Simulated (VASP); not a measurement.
Input of a VASP 6.6.1 run:

File INCAR:

```
SYSTEM = AlIn2N3
PREC = Accurate
ENCUT = 520
EDIFF = 1E-6
ISMEAR = 0
SIGMA = 0.02
LREAL = .False.
LASPH = .True.
NELM = 60
ALGO = Normal
ISIF = 2
LWAVE = .False.
LCHARG = .True.
GGA = PE
LELF = .True.
LVHAR = .True.
NBANDS = 56
```

KPOINTS

```
regular mesh
0
Gamma
  6 6 6
  0 0 0
```

Contents of POSCAR:

```
AlIn2N3
1.0
    5.3048420209     -3.0553495438      0.0000000000
    5.3048420209      3.0553495438      0.0000000000
    0.0000000000      0.0000000000      5.6878344620
Al In N
2 4 6
Direct
    0.3418128370      0.6581871630      0.9888371560
    0.6581871630      0.3418128370      0.4888371560
    0.9897131470      0.3345239904      0.9882265951
    0.6654760096      0.0102868530      0.9882265951
    0.0102868530      0.6654760096      0.4882265951
    0.3345239904      0.9897131470      0.4882265951
    0.9680883391      0.3336477975      0.3844671406
    0.6663522025      0.0319116609      0.3844671406
    0.0319116609      0.6663522025      0.8844671406
    0.3336477975      0.9680883391      0.8844671406
    0.3676106900      0.6323893100      0.3377753725
    0.6323893100      0.3676106900      0.8377753725
```

Potentials or basis: VASP PAW PBE potentials, release 64 (Al, In_d, N).

Launch:

```console
$ cat potpaw_PBE.64/Al/POTCAR potpaw_PBE.64/In_d/POTCAR potpaw_PBE.64/N/POTCAR > POTCAR
$ mpirun -np 1 vasp_std > vasp.out
```

(1) Estimate the band gap on the k mesh.

(2) What does it give for the pressure?

(3) Predict the largest force.

## Answers

(1) 0.48 eV.

(2) -11.0 GPa.

(3) 0.030 eV/Å.

Caveat: the cell stands under tension; semilocal functionals underestimate gaps, and a narrow one can read as zero; spin-orbit coupling is left out, which moves the levels of the heavy elements.

The PBE single point behind this (12 atoms in its input) needed 19 min of wall time on one MPI rank of Intel Xeon (Emerald Rapids). The host was shared with other jobs, which can slow a run.
